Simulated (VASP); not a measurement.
# MgO in VASP: further runs, part 2 of 2

VASP 6.6.1. The steps go on from the part before.

**3. Single point, PBE+D3(BJ)**

Contents of INCAR:

```
PREC = Accurate
ENCUT = 520
EDIFF = 1E-6
ISMEAR = 0
SIGMA = 0.02
LREAL = False
LASPH = True
NELM = 120
ALGO = Normal
ISIF = 2
LWAVE = False
LCHARG = False
LDIPOL = True
IDIPOL = 3
DIPOL = 0.5 0.5 0.500
GGA = PE
IVDW = 12
NBANDS = 11
GGA_COMPAT = False
NELMDL = -8
```

Contents of KPOINTS:

```
Automatic mesh
0
Gamma
  9 9 1
```

Contents of POSCAR:

```
MgO
1.0
    3.2570000000      0.0000000000      0.0000000000
   -1.6285000000      2.8206447401      0.0000000000
    0.0000000000      0.0000000000     28.0000000000
Mg O
1 1
Direct
    0.3333333333      0.6666666667      0.5127500000
    0.6666666667      0.3333333333      0.4872500000
```

Potentials or basis: VASP PAW PBE potentials, release 64 (Mg, O).

Started as:

```sh
cat potpaw_PBE.64/Mg/POTCAR potpaw_PBE.64/O/POTCAR > POTCAR
mpirun -np 1 vasp_std > vasp.out
```

OUTCAR:

```text
PREC = Accurate
   ENCUT = 520
   EDIFF = 1E-6
   ISMEAR = 0
   LREAL = False
   LASPH = True
   NELM = 120
   ISIF = 2
   GGA = PE
   IVDW = 12
   NELMDL = -8
 IVDW          = 12

 ion  position               nearest neighbor table
   1  0.333  0.667  0.513-   2 2.01   2 2.01   2 2.01
   2  0.667  0.333  0.487-   1 2.01   1 2.01   1 2.01

  LATTYP: Found a hexagonal cell.
 ALAT       =     3.2570000000
 C/A-ratio  =     8.5968682837

  Lattice vectors:

 A1 = (   3.2570000000,   0.0000000000,   0.0000000000)
 A2 = (  -1.6285000000,   2.8206447401,   0.0000000000)
 A3 = (   0.0000000000,   0.0000000000,  28.0000000000)

Analysis of symmetry for initial positions (statically):
=====================================================================
 Subroutine PRICEL returns:
 Original cell was already a primitive cell.

 Routine SETGRP: Setting up the symmetry group for a
 hexagonal supercell.

 Subroutine GETGRP returns: Found  6 space group operations
 (whereof  6 operations were pure point group operations)
 out of a pool of 24 trial point group operations.

The static configuration has the point symmetry C_3v.

Analysis of symmetry for dynamics (positions and initial velocities):
=====================================================================
 Subroutine PRICEL returns:
 Original cell was already a primitive cell.

 Routine SETGRP: Setting up the symmetry group for a
 hexagonal supercell.

 Subroutine GETGRP returns: Found  6 space group operations
 (whereof  6 operations were pure point group operations)
 out of a pool of 24 trial point group operations.

The dynamic configuration has the point symmetry C_3v.

 Subroutine INISYM returns: Found  6 space group operations
 (whereof  6 operations are pure point group operations),
 and found     1 'primitive' translations

----------------------------------------------------------------------------------------

                                     Primitive cell

  volume of cell :     257.2315

  direct lattice vectors                    reciprocal lattice vectors
     3.257000000  0.000000000  0.000000000     0.307031010  0.177264436  0.000000000
    -1.628500000  2.820644740  0.000000000     0.000000000  0.354528873  0.000000000
     0.000000000  0.000000000 28.000000000     0.000000000  0.000000000  0.035714286

  length of vectors
     3.257000000  3.257000000 28.000000000     0.354528873  0.354528873  0.035714286

  position of ions in fractional coordinates (direct lattice)
     0.333333333  0.666666667  0.512750000
     0.666666667  0.333333333  0.487250000

  ion indices of the primitive-cell ions
   primitive index   ion index
                 1           1
                 2           2

----------------------------------------------------------------------------------------

 KPOINTS: Automatic mesh

Automatic generation of k-mesh.
 Grid dimensions read from file:
 generate k-points for:    9    9    1

 Generating k-lattice:

  Cartesian coordinates                     Fractional coordinates (reciprocal lattice)
     0.034114557  0.019696048  0.000000000     0.111111111  0.000000000  0.000000000
     0.000000000  0.039392097  0.000000000     0.000000000  0.111111111  0.000000000
     0.000000000  0.000000000  0.035714286     0.000000000  0.000000000  1.000000000

  Length of vectors
[... 29 lines left out ...]
   ions per type =               1   1
   NGX,Y,Z   is equivalent  to a cutoff of  12.25, 12.25, 12.47 a.u.
   NGXF,Y,Z  is equivalent  to a cutoff of  24.50, 24.50, 24.94 a.u.
 SYSTEM =  unknown system
   PREC   = accura    normal or accurate (medium, high low for compatibility)
   ISTART =      0    job   : 0-new  1-cont  2-samecut
   ICHARG =      2    charge: 1-file 2-atom 10-const
   ISPIN  =      1    spin polarized calculation?
   LNONCOLLINEAR =      F non collinear calculations
   LSORBIT =      F    spin-orbit coupling
   LASPH  =      T    aspherical Exc in radial PAW
   ENCUT  =  520.0 eV  38.22 Ry    6.18 a.u.   6.06  6.06 52.06*2*pi/ulx,y,z
   NELM   =    120;   NELMIN=  2; NELMDL= -8     # of ELM steps
   EDIFF  = 0.1E-05   stopping-criterion for ELM
   LREAL  =      F    real-space projection
   EDIFFG = 0.1E-04   stopping-criterion for IOM
   NSW    =      0    number of steps for IOM
   IBRION =     -1    ionic relax: 0-MD 1-quasi-New 2-CG
   NFREE  =      0    steps in history (QN), initial steepest desc. (CG)
   ISIF   =      2    stress and relaxation
   ISYM   =      2    0-nonsym 1-usesym 2-fastsym
   POTIM  = 0.5000    time-step for ionic-motion
   TEBEG  =    0.0;   TEEND  =   0.0 temperature during run
   PSTRESS=    0.0 pullay stress
   NELECT =       8.0000    total number of electrons
   NUPDOWN=      -1.0000    fix difference up-down
   EMIN   =  10.00;   EMAX   =-10.00  energy-range for DOS
   EFERMI =   0.00;   METHOD = LEGACY
   ISMEAR =     0;   SIGMA  =   0.02  broadening in eV -4-tet -1-fermi 0-gaus
   EFERMI_NEDOS =   21; number of points for ismear=-14 and -15
   IALGO  =     38    algorithm
   IMIX   =      4    mixing-type and parameters
     AMIX     =   0.40;   BMIX     =  1.00
     AMIX_MAG =   1.60;   BMIX_MAG =  1.00
  volume/ion in A,a.u.               =     128.62       867.94
  Fermi-wavevector in a.u.,A,eV,Ry     =   0.514830  0.972887  3.606216  0.265049
  Thomas-Fermi vector in A             =   1.529979
   LORBIT       =      0    0 simple, 1 ext, 2 COOP (PROOUT), +10 PAW based schemes
   GGA     = PE    functional components
   LHFCALC =     F    Hartree Fock is set to
   AEXX    =    0.0000 exact exchange contribution
   IVDW    =    12    specifies the selected vdW correction
   LEPSILON=     F    determine dielectric tensor
   LRPA    =     F    only Hartree local field effects (RPA)
 non-spin polarized calculation
 Gauss-broadening in eV      SIGMA  =   0.02
  energy-cutoff  :      520.00
  volume of cell :      257.23
 maximum number of plane-waves:      6996
   NGX = 13   NGY = 13   NGZ =105

 number of electron       8.0000007 magnetization

 dipolmoment           0.000000      0.000000     -0.263458 electrons x Angstroem

 Free energy of the ion-electron system (eV)
  ---------------------------------------------------
  ext. energy  EPLUGINS =         0.00000000
  ---------------------------------------------------
  free energy    TOTEN  =        -9.76960828 eV

  energy without entropy =       -9.76960828  energy(sigma->0) =       -9.76960828

 E-fermi :  -4.9425     XC(G=0):  -1.4761

 val. band max:       -5.0917663816   @ k =   0.0000   0.0000   0.0000
 cond. band min:      -4.0342187139   @ k =   0.0000   0.0000   0.0000
 fundamental gap:      1.0575476677
 Fermi energy:        -4.9424905708

 k-point     1 :       0.0000    0.0000    0.0000
  band No.  band energies     occupation
      1     -20.5036      2.00000
      2      -7.0889      2.00000
      3      -5.0918      2.00000
      4      -5.0918      2.00000
      5      -4.0342      0.00000
      6      -1.9387      0.00000
      7      -1.3655      0.00000
      8      -0.3669      0.00000
      9       0.8868      0.00000
     10       2.0752      0.00000
     11       2.9652      0.00000
[... 141 lines left out ...]
 k-point    12 :       0.3333    0.3333    0.0000
  band No.  band energies     occupation
      1     -20.0610      2.00000
      2      -6.6358      2.00000
      3      -6.5084      2.00000
      4      -5.4705      2.00000
      5       0.2819      0.00000
      6       0.4206      0.00000
      7       1.6716      0.00000
      8       4.1112      0.00000
      9       4.2601      0.00000
     10       4.3654      0.00000
     11       4.7833      0.00000

------------------------ aborting loop because EDIFF is reached ----------------------------------------

 vacuum level on the upper side and lower side of the slab       (xc-potential included)        -2.606         2.535

 Edisp (eV)   -0.16244

 E8    (eV) :    -0.0677

  FORCE on cell =-STRESS in cart. coord.  units (eV):
  Direction    XX          YY          ZZ          XY          YZ          ZX
  --------------------------------------------------------------------------------------
  -------------------------------------------------------------------------------------
  Total      -0.82934    -0.82934    -2.38733     0.00000    -0.00000     0.00000
  in kB      -5.16560    -5.16560   -14.86959     0.00000    -0.00000     0.00000
  external pressure =       -8.40 kB  Pullay stress =        0.00 kB

 VOLUME and BASIS-vectors are now :
 -----------------------------------------------------------------------------
  energy-cutoff  :      520.00
  volume of cell :      257.23
      direct lattice vectors                 reciprocal lattice vectors
     3.257000000  0.000000000  0.000000000     0.307031010  0.177264436  0.000000000
    -1.628500000  2.820644740  0.000000000     0.000000000  0.354528873  0.000000000
     0.000000000  0.000000000 28.000000000     0.000000000  0.000000000  0.035714286

 POSITION                                       TOTAL-FORCE (eV/Angst)
 -----------------------------------------------------------------------------------
     -0.00000      1.88043     14.35700        -0.000000     -0.000000     -3.348341
      1.62850      0.94021     13.64300         0.000000      0.000000      3.348341
 -----------------------------------------------------------------------------------
    total drift:                               -0.000000      0.000000      0.000027

  FREE ENERGIE OF THE ION-ELECTRON SYSTEM (eV)
  ---------------------------------------------------
  free  energy   TOTEN  =        -9.9320471082 eV

  energy  without entropy=       -9.9320471082  energy(sigma->0) =       -9.93204711

 vacuum level on the upper side and lower side of the slab        -1.999         3.216
```

Run time: 2 min. Hardware: 1 thread of Intel Xeon 8259CL, shared host; peak memory 0.34 GiB.

What came out:

* Free energy: -9.9320 eV
* Largest force: 3.348 eV/Å
* Band gap on the k mesh: 1.06 eV
* Dispersion energy per atom: -0.081 eV

Forces on the atoms (eV/Å):
```
Mg   0.000  0.000 -3.348
O    0.000  0.000  3.348
```

Levels at points of the mesh, in eV from the valence-band top:
| k point | band 2 | band 3 | band 4 | band 5 | band 6 | band 7 |
| --- | --- | --- | --- | --- | --- | --- |
| (0.00, 0.00, 0.00) | -2.00 | 0.00 | 0.00 | 1.06 | 3.15 | 3.73 |

**4. Single point, PBE+D3(BJ)**

Contents of INCAR:

```
SYSTEM = MgO
ALGO = Normal
DIPOL = 0.5 0.5 0.500
EDIFF = 1E-6
ENCUT = 520
GGA = PE
GGA_COMPAT = .FALSE.
IDIPOL = 3
ISIF = 2
ISMEAR = 0
IVDW = 12
LASPH = .TRUE.
LCHARG = .FALSE.
LDIPOL = .TRUE.
LREAL = .FALSE.
LWAVE = .FALSE.
NBANDS = 11
NELM = 120
NELMDL = -8
PREC = Accurate
SIGMA = 0.02
```

Contents of KPOINTS:

```
k-points
0
G
  9 9 1
  0 0 0
```

Contents of POSCAR:

```
MgO
1.0
    3.2570000000      0.0000000000      0.0000000000
   -1.6285000000      2.8206447401      0.0000000000
    0.0000000000      0.0000000000     28.0000000000
Mg O
1 1
Direct
    0.3333333333      0.6666666667      0.5178571429
    0.6666666667      0.3333333333      0.4821428571
```

Started as:

```sh
cat potpaw_PBE.64/Mg/POTCAR potpaw_PBE.64/O/POTCAR > POTCAR
mpirun -np 1 vasp_std > vasp.out
```

Wall time 2 min (1 thread of Intel Xeon 8259CL, shared host); peak memory 0.34 GiB.

Results (log left out):

| Property | Result |
| --- | --- |
| Free energy | -8.8033 eV |
| Largest force | 4.476 eV/Å |
| Band gap on the k mesh | 0.07 eV |
| Dispersion energy per atom | -0.080 eV |

Forces on the atoms (eV/Å):
```
Mg   0.000  0.000 -4.476
O    0.000  0.000  4.476
```

Levels at points of the mesh, in eV from the valence-band top:
```csv
k point,band 1,band 2,band 3,band 4,band 5,band 6,band 7,band 8
"(0.00, 0.00, 0.00)",-15.60,-2.94,0.00,0.00,0.07,2.43,3.04,4.04
```

Caveat: semilocal functionals underestimate gaps, and a narrow one can read as zero.

**5. Overview**

```tsv
cell	gap on the mesh (eV)	largest force (eV/Å)
as given, atomic positions A	2.20	2.02
as given, atomic positions B	1.06	3.35
as given, atomic positions C	0.07	4.48
```

Alike in all rows: task single point; level PBE+D3(BJ); potentials or basis VASP PAW PBE potentials, release 64 (Mg, O); no spin polarisation; k mesh 9 × 9 × 1; cutoff (eV) 520; smearing gaussian 0.02 eV.

Caveats: semilocal functionals underestimate gaps, and a narrow one can read as zero (at least some runs).

Absolute energies hang on the potentials; compare differences alone.
